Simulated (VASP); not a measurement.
# P3N2 (R-3c) in VASP: notebook

Runs on P3N2. Level: PBE. Tasks: single point, relaxation of cell and atoms.

Everything below comes from runs of VASP 6.6.1. Logs are shortened: lines on timing, memory, paths and dates and some standing lists are left out, and cuts for length are marked.

## 1. The cell of the first run

It takes space group R-3c (No. 167, trigonal). Conventional cell: a = 5.539 Å, b = 5.539 Å, c = 15.124 Å, α = 90.00°, β = 90.00°, γ = 120.00°. P (site symmetry 2) has 4 N at 2.16 to 2.29 Å and 8 P at 2.94 to 3.17 Å within 3.2 Å. Within 2.9 Å of N (site symmetry 3) lie 6 P at 2.16 to 2.29 Å.

## 2. Single point, PBE

INCAR

```
SYSTEM = P3N2
  ALGO = Normal
  EDIFF = 1E-6
  ENCUT = 520
  GGA = PE
  ISIF = 2
  ISMEAR = 0
  LASPH = .True.
  LCHARG = .False.
  LREAL = .False.
  LWAVE = .False.
  NBANDS = 36
  NELM = 80
  PREC = Accurate
  SIGMA = 0.1
```

KPOINTS

```
k-points
0
Gamma
  6 6 6
  0 0 0
```

POSCAR

```
P3N2
1.0
    2.7697445294      1.5991127496      5.0413509778
   -2.7697445294      1.5991127496      5.0413509778
    0.0000000000     -3.1982254994      5.0413509778
P N
6 4
Direct
    0.0562500000      0.4437500000      0.7500000000
    0.7500000000      0.0562500000      0.4437500000
    0.4437500000      0.7500000000      0.0562500000
    0.9437500000      0.5562500000      0.2500000000
    0.2500000000      0.9437500000      0.5562500000
    0.5562500000      0.2500000000      0.9437500000
    0.8521800000      0.8521800000      0.8521800000
    0.6478200000      0.6478200000      0.6478200000
    0.1478200000      0.1478200000      0.1478200000
    0.3521800000      0.3521800000      0.3521800000
```

Potentials or basis: VASP PAW PBE potentials, release 64 (P, N).

On the command line:

```console
$ cat potpaw_PBE.64/P/POTCAR potpaw_PBE.64/N/POTCAR > POTCAR
$ mpirun -np 1 vasp_std > vasp.out
```

OUTCAR:

```text
SYSTEM = P3N2
   EDIFF = 1E-6
   ENCUT = 520
   GGA = PE
   ISIF = 2
   ISMEAR = 0
   LASPH = .True.
   LREAL = .False.
   NELM = 80
   PREC = Accurate

 ion  position               nearest neighbor table
   1  0.056  0.444  0.750-   9 2.16  10 2.16   7 2.29   8 2.29   2 2.94   3 2.94
   2  0.750  0.056  0.444-  10 2.16   9 2.16   8 2.29   7 2.29   1 2.94   3 2.94
   3  0.444  0.750  0.056-   9 2.16  10 2.16   7 2.29   8 2.29   1 2.94   2 2.94
   4  0.944  0.556  0.250-   7 2.16   8 2.16   9 2.29  10 2.29   6 2.94   5 2.94
   5  0.250  0.944  0.556-   8 2.16   7 2.16  10 2.29   9 2.29   4 2.94   6 2.94
   6  0.556  0.250  0.944-   7 2.16   8 2.16   9 2.29  10 2.29   4 2.94   5 2.94
   7  0.852  0.852  0.852-   6 2.16   5 2.16   4 2.16   1 2.29   3 2.29   2 2.29
   8  0.648  0.648  0.648-   5 2.16   6 2.16   4 2.16   1 2.29   2 2.29   3 2.29
   9  0.148  0.148  0.148-   3 2.16   2 2.16   1 2.16   4 2.29   6 2.29   5 2.29
  10  0.352  0.352  0.352-   2 2.16   3 2.16   1 2.16   4 2.29   5 2.29   6 2.29

  LATTYP: Found a trigonal (rhomboedric) cell.
 ALAT       =     5.9702484057
 COS(alpha) =     0.5695481095

  Lattice vectors:

 A1 = (   2.7697445294,   1.5991127496,   5.0413509778)
 A2 = (  -2.7697445294,   1.5991127496,   5.0413509778)
 A3 = (   0.0000000000,  -3.1982254994,   5.0413509778)

Analysis of symmetry for initial positions (statically):
=====================================================================
 Subroutine PRICEL returns:
 Original cell was already a primitive cell.

 Routine SETGRP: Setting up the symmetry group for a
 trigonal (rhombohedral) supercell.

 Subroutine GETGRP returns: Found 12 space group operations
 (whereof  6 operations were pure point group operations)
 out of a pool of 12 trial point group operations.

The static configuration has the point symmetry S_6 .
 The point group associated with its full space group is D_3d.

Analysis of symmetry for dynamics (positions and initial velocities):
=====================================================================
 Subroutine PRICEL returns:
 Original cell was already a primitive cell.

 Routine SETGRP: Setting up the symmetry group for a
 trigonal (rhombohedral) supercell.

 Subroutine GETGRP returns: Found 12 space group operations
 (whereof  6 operations were pure point group operations)
 out of a pool of 12 trial point group operations.

The dynamic configuration has the point symmetry S_6 .
 The point group associated with its full space group is D_3d.

 Subroutine INISYM returns: Found 12 space group operations
 (whereof  6 operations are pure point group operations),
 and found     1 'primitive' translations

----------------------------------------------------------------------------------------

                                     Primitive cell

  volume of cell :     133.9729

  direct lattice vectors                    reciprocal lattice vectors
     2.769744529  1.599112750  5.041350978     0.180522064  0.104224462  0.066119843
    -2.769744529  1.599112750  5.041350978    -0.180522064  0.104224462  0.066119843
     0.000000000 -3.198225499  5.041350978     0.000000000 -0.208448925  0.066119843

  length of vectors
     5.970248406  5.970248406  5.970248406     0.218684219  0.218684219  0.218684219

  position of ions in fractional coordinates (direct lattice)
     0.056250000  0.443750000  0.750000000
     0.750000000  0.056250000  0.443750000
     0.443750000  0.750000000  0.056250000
     0.943750000  0.556250000  0.250000000
     0.250000000  0.943750000  0.556250000
     0.556250000  0.250000000  0.943750000
     0.852180000  0.852180000  0.852180000
     0.647820000  0.647820000  0.647820000
     0.147820000  0.147820000  0.147820000
     0.352180000  0.352180000  0.352180000

  ion indices of the primitive-cell ions
   primitive index   ion index
                 1           1
                 2           2
                 3           3
                 4           4
                 5           5
                 6           6
                 7           7
                 8           8
                 9           9
                10          10

----------------------------------------------------------------------------------------

 KPOINTS: k-points

Automatic generation of k-mesh.
 Grid dimensions read from file:
 generate k-points for:    6    6    6

 Generating k-lattice:

  Cartesian coordinates                     Fractional coordinates (reciprocal lattice)
     0.030087011  0.017370744  0.011019974     0.166666667 -0.000000000 -0.000000000
    -0.030087011  0.017370744  0.011019974    -0.000000000  0.166666667 -0.000000000
     0.000000000 -0.034741487  0.011019974    -0.000000000 -0.000000000  0.166666667

  Length of vectors
     0.036447370  0.036447370  0.036447370

  Shift w.r.t. Gamma in fractional coordinates (k-lattice)
     0.000000000  0.000000000  0.000000000

 Subroutine IBZKPT returns following result:
 ===========================================

 Found     32 irreducible k-points:

 Following reciprocal coordinates:
            Coordinates               Weight
  0.000000  0.000000  0.000000      1.000000
  0.166667  0.000000 -0.000000      6.000000
  0.333333  0.000000  0.000000      6.000000
  0.500000 -0.000000  0.000000      3.000000
  0.166667  0.166667 -0.000000      6.000000
  0.333333  0.166667 -0.000000     12.000000
[... 16 lines left out ...]
  0.500000  0.500000  0.166667      6.000000
 -0.333333  0.500000  0.166667     12.000000
 [... further k-points ...]
   k-points           NKPTS =     32   k-points in BZ     NKDIM =     32   number of bands    NBANDS=     36
   number of dos      NEDOS =    301   number of ions     NIONS =     10
   total plane-waves  NPLWV = 110592
   dimension x,y,z NGX =    48 NGY =   48 NGZ =   48
   dimension x,y,z NGXF=    96 NGYF=   96 NGZF=   96
   ions per type =               6   4
   NGX,Y,Z   is equivalent  to a cutoff of  13.37, 13.37, 13.37 a.u.
   NGXF,Y,Z  is equivalent  to a cutoff of  26.73, 26.73, 26.73 a.u.
 SYSTEM =  P3N2
   PREC   = accura    normal or accurate (medium, high low for compatibility)
   ISTART =      0    job   : 0-new  1-cont  2-samecut
   ICHARG =      2    charge: 1-file 2-atom 10-const
   ISPIN  =      1    spin polarized calculation?
   LNONCOLLINEAR =      F non collinear calculations
   LSORBIT =      F    spin-orbit coupling
   LASPH  =      T    aspherical Exc in radial PAW
   ENCUT  =  520.0 eV  38.22 Ry    6.18 a.u.  11.10 11.10 11.10*2*pi/ulx,y,z
   NELM   =     80;   NELMIN=  2; NELMDL= -5     # of ELM steps
   EDIFF  = 0.1E-05   stopping-criterion for ELM
   LREAL  =      F    real-space projection
   EDIFFG = 0.1E-04   stopping-criterion for IOM
   NSW    =      0    number of steps for IOM
   IBRION =     -1    ionic relax: 0-MD 1-quasi-New 2-CG
   NFREE  =      0    steps in history (QN), initial steepest desc. (CG)
   ISIF   =      2    stress and relaxation
   ISYM   =      2    0-nonsym 1-usesym 2-fastsym
   POTIM  = 0.5000    time-step for ionic-motion
   TEBEG  =    0.0;   TEEND  =   0.0 temperature during run
   PSTRESS=    0.0 pullay stress
   NELECT =      50.0000    total number of electrons
   NUPDOWN=      -1.0000    fix difference up-down
   EMIN   =  10.00;   EMAX   =-10.00  energy-range for DOS
   EFERMI =   0.00;   METHOD = LEGACY
   ISMEAR =     0;   SIGMA  =   0.10  broadening in eV -4-tet -1-fermi 0-gaus
   EFERMI_NEDOS =   21; number of points for ismear=-14 and -15
   IALGO  =     38    algorithm
   IMIX   =      4    mixing-type and parameters
     AMIX     =   0.40;   BMIX     =  1.00
     AMIX_MAG =   1.60;   BMIX_MAG =  1.00
  volume/ion in A,a.u.               =      13.40        90.41
  Fermi-wavevector in a.u.,A,eV,Ry     =   1.178671  2.227365 18.902094  1.389265
  Thomas-Fermi vector in A             =   2.314995
   LORBIT       =      0    0 simple, 1 ext, 2 COOP (PROOUT), +10 PAW based schemes
   GGA     = PE    functional components
   LHFCALC =     F    Hartree Fock is set to
   AEXX    =    0.0000 exact exchange contribution
   IVDW    =     0    specifies the selected vdW correction
   LEPSILON=     F    determine dielectric tensor
   LRPA    =     F    only Hartree local field effects (RPA)
 non-spin polarized calculation
 Gauss-broadening in eV      SIGMA  =   0.10
  energy-cutoff  :      520.00
  volume of cell :      133.97
 maximum number of plane-waves:      3631
 NGX is ok and might be reduce to    48

 number of electron      49.9999999 magnetization

 Free energy of the ion-electron system (eV)
  ---------------------------------------------------
  ext. energy  EPLUGINS =         0.00000000
  ---------------------------------------------------
  free energy    TOTEN  =       -50.56837788 eV

  energy without entropy =      -50.53932083  energy(sigma->0) =      -50.55384936

 E-fermi :   7.2239     XC(G=0): -10.9332

 val. band max:        7.2156594237   @ k =   0.5000   0.3333   0.1667
 cond. band min:       7.2269550317   @ k =   0.1667   0.1667  -0.0000
 fundamental gap:      0.0112956080
 Fermi energy:         7.2239095878

 k-point     1 :       0.0000    0.0000    0.0000
  band No.  band energies     occupation
      1     -10.5593      2.00000
      2      -8.2821      2.00000
      3      -8.0523      2.00000
      4      -7.4535      2.00000
      5      -4.2181      2.00000
      6      -3.6003      2.00000
[... 28 lines left out ...]
     35      10.8819      0.00000
     36      11.5546      0.00000

 k-point     2 :       0.1667    0.0000   -0.0000
  band No.  band energies     occupation
      1     -10.4256      2.00000
      2      -8.3322      2.00000
      3      -8.2007      2.00000
      4      -7.5819      2.00000
      5      -4.1882      2.00000
      6      -3.5780      2.00000
[... 28 lines left out ...]
     35      10.8310      0.00000
     36      11.0020      0.00000

 k-point     3 :       0.3333    0.0000    0.0000
  band No.  band energies     occupation
      1     -10.0393      2.00000
      2      -8.7908      2.00000
      3      -8.2444      2.00000
      4      -7.8586      2.00000
      5      -3.8469      2.00000
      6      -3.5434      2.00000
[... 28 lines left out ...]
     35      10.5253      0.00000
     36      11.0026      0.00000

 k-point     4 :       0.5000   -0.0000    0.0000
  band No.  band energies     occupation
      1      -9.4532      2.00000
      2      -9.4532      2.00000
      3      -8.1107      2.00000
      4      -8.1107      2.00000
      5      -3.5136      2.00000
      6      -3.5136      2.00000
[... 28 lines left out ...]
     35      10.9011      0.00000
     36      10.9013      0.00000

 k-point     5 :       0.1667    0.1667   -0.0000
  band No.  band energies     occupation
      1     -10.3913      2.00000
      2      -8.3878      2.00000
      3      -8.1907      2.00000
      4      -7.6206      2.00000
      5      -4.1700      2.00000
      6      -3.8745      2.00000
[... 655 lines left out ...]
 k-point    22 :      -0.1667    0.3333    0.1667
  band No.  band energies     occupation
      1      -9.7271      2.00000
      2      -8.8284      2.00000
      3      -8.4099      2.00000
      4      -8.2133      2.00000
      5      -4.1307      2.00000
      6      -3.9262      2.00000
[... 28 lines left out ...]
     35      10.5610      0.00000
     36      10.9260      0.00000

 k-point    23 :       0.5000    0.5000    0.1667
  band No.  band energies     occupation
      1      -9.6299      2.00000
      2      -8.9869      2.00000
      3      -8.3452      2.00000
      4      -8.2741      2.00000
      5      -4.3929      2.00000
      6      -3.8761      2.00000
[... 28 lines left out ...]
     35      10.6568      0.00000
     36      11.1163      0.00000

 k-point    24 :      -0.3333    0.5000    0.1667
  band No.  band energies     occupation
      1      -9.3661      2.00000
      2      -9.0003      2.00000
      3      -8.5379      2.00000
      4      -8.4467      2.00000
      5      -4.2671      2.00000
      6      -3.8365      2.00000
[... 28 lines left out ...]
     35      10.5961      0.00000
     36      10.7883      0.00000

 [... further k-points ...]
[... 5 lines left out ...]
  --------------------------------------------------------------------------------------
  -------------------------------------------------------------------------------------
  Total       -6.3628638     -6.3628638     -6.3139680     -0.0000000      0.0000000     -0.0000000
  in kB      -76.0932662    -76.0932662    -75.5085233     -0.0000000      0.0000000     -0.0000000
  external PRESSURE =     -75.8983519 kB  Pullay stress =       0.0000000 kB

 VOLUME and BASIS-vectors are now :
 -----------------------------------------------------------------------------
  energy-cutoff  :      520.00
  volume of cell :      133.97
      direct lattice vectors                 reciprocal lattice vectors
     2.769744529  1.599112750  5.041350978     0.180522064  0.104224462  0.066119843
    -2.769744529  1.599112750  5.041350978    -0.180522064  0.104224462  0.066119843
     0.000000000 -3.198225499  5.041350978     0.000000000 -0.208448925  0.066119843

 POSITION                                       TOTAL-FORCE (eV/Angst)
 -----------------------------------------------------------------------------------
     -1.07328     -1.59911      6.30169         0.344512     -0.000000     -0.000000
      1.92151     -0.12993      6.30169        -0.172256      0.298356      0.000000
     -0.84823      1.72904      6.30169        -0.172256     -0.298356      0.000000
      1.07328      1.59911      8.82236        -0.344512     -0.000000     -0.000000
     -1.92151      0.12993      8.82236         0.172256     -0.298356      0.000000
      0.84823     -1.72904      8.82236         0.172256      0.298356      0.000000
      0.00000     -0.00000     12.88842         0.000000      0.000000     -0.286794
      0.00000     -0.00000      9.79766         0.000000     -0.000000      0.286794
      0.00000     -0.00000      2.23564         0.000000     -0.000000      0.286794
      0.00000     -0.00000      5.32639         0.000000      0.000000     -0.286794
 -----------------------------------------------------------------------------------
    total drift:                                0.000000     -0.000000     -0.000000

  FREE ENERGIE OF THE ION-ELECTRON SYSTEM (eV)
  ---------------------------------------------------
  free  energy   TOTEN  =       -50.5683778844 eV

  energy  without entropy=      -50.5393208318  energy(sigma->0) =      -50.55384936
```

It took 83 s on 1 thread of Intel Xeon 6975P-C (Granite Rapids), shared host; peak memory 0.37 GiB.

What came out:

```
Free energy            : -50.5684 eV
Pressure               : -7.6 GPa
Largest force          : 0.345 eV/Å
Band gap on the k mesh : zero (bands 25 and 26 overlap by 0.97 eV)
```

Forces on the atoms (eV/Å):
```
P    0.345  0.000  0.000
P   -0.172  0.298  0.000
P   -0.172 -0.298  0.000
P   -0.345  0.000  0.000
P    0.172 -0.298  0.000
P    0.172  0.298  0.000
N    0.000  0.000 -0.287
N    0.000  0.000  0.287
N    0.000  0.000  0.287
N    0.000  0.000 -0.287
```

Levels at points of the mesh, in eV from the Fermi level:
```
           k point  band 21  band 22  band 23  band 24  band 25  band 26  band 27  band 28  band 29  band 30
(0.00, 0.00, 0.00)    -0.71    -0.43     0.11     0.49     0.49     0.91     0.91     1.51     1.51     1.56
(0.50, 0.00, 0.00)    -2.17    -2.17    -1.35    -1.35    -0.46    -0.46     0.93     0.93     1.48     1.48
(0.50, 0.50, 0.00)    -1.97    -0.98    -0.92    -0.47    -0.01     0.65     0.66     1.13     1.30     1.37
(0.50, 0.50, 0.50)    -2.48    -2.48    -0.98    -0.98    -0.27    -0.27    -0.27    -0.27     2.90     2.90
```

Caveat: the cell stands under tension.

## 3. Single point, PBE

This run uses another cell than the first one, of 20.70 Å³/atom.

INCAR

```
ALGO = Normal ; EDIFF = 1E-6
ENCUT = 520 ; GGA = PE
ISIF = 2 ; ISMEAR = 0
LASPH = True ; LCHARG = False
LREAL = False ; LWAVE = False
NBANDS = 36 ; NELM = 100
PREC = Accurate ; SIGMA = 0.1
```

KPOINTS

```
k-points
0
Gamma
  6 6 6
```

POSCAR

```
P3N2
1.0
    2.7809587008      1.6055872545      7.7274785817
   -2.7809587008      1.6055872545      7.7274785817
    0.0000000000     -3.2111745091      7.7274785816
P N
6 4
Direct
   -0.0049001717      0.5049001717      0.7500000000
    0.7500000000     -0.0049001717      0.5049001717
    0.5049001717      0.7500000000     -0.0049001717
    1.0049001717      0.4950998283      0.2500000000
    0.2500000000      1.0049001717      0.4950998283
    0.4950998283      0.2500000000      1.0049001717
    0.8018289329      0.8018289329      0.8018289329
    0.6981710671      0.6981710671      0.6981710671
    0.1981710671      0.1981710671      0.1981710671
    0.3018289329      0.3018289329      0.3018289329
```

Potentials or basis: VASP PAW PBE potentials, release 64 (P, N).

On the command line:

```console
$ cat potpaw_PBE.64/P/POTCAR potpaw_PBE.64/N/POTCAR > POTCAR
$ mpirun -np 1 vasp_std > vasp.out
```

It took 3.9 min on 1 thread of Intel Xeon 6975P-C (Granite Rapids), shared host; peak memory 0.63 GiB.

Results (log left out):

| Property | Result |
| --- | --- |
| Free energy | -57.0164 eV |
| Pressure | -0.4 GPa |
| Largest force | 0.111 eV/Å |
| Band gap on the k mesh | zero (bands 25 and 26 overlap by 0.86 eV) |

Forces on the atoms (eV/Å):
```
P   -0.111  0.000  0.000
P    0.055 -0.096  0.000
P    0.055  0.096  0.000
P    0.111  0.000  0.000
P   -0.055  0.096  0.000
P   -0.055 -0.096  0.000
N    0.000  0.000 -0.097
N    0.000  0.000  0.097
N    0.000  0.000  0.097
N    0.000  0.000 -0.097
```

Levels at points of the mesh, in eV from the Fermi level:
```tsv
k point	band 22	band 23	band 24	band 25	band 26	band 27	band 28	band 29
(0.00, 0.00, 0.00)	-2.20	0.19	0.32	0.32	0.50	0.50	0.88	1.21
(0.50, 0.00, 0.00)	-1.90	-0.94	-0.94	-0.24	-0.24	2.12	2.12	2.56
(0.50, 0.50, 0.00)	-2.01	-0.90	-0.80	-0.46	-0.10	1.87	2.18	2.50
(0.50, 0.50, 0.50)	-1.87	0.42	0.42	0.42	0.42	0.57	0.57	1.46
```

Caveat: this functional lacks dispersion, which holds the molecules together, so the pressure and a relaxed volume are unreliable.

(Continued in part 2 of 2.)

The gap in the log of VASP goes by the Fermi energy; the results here count the filled bands.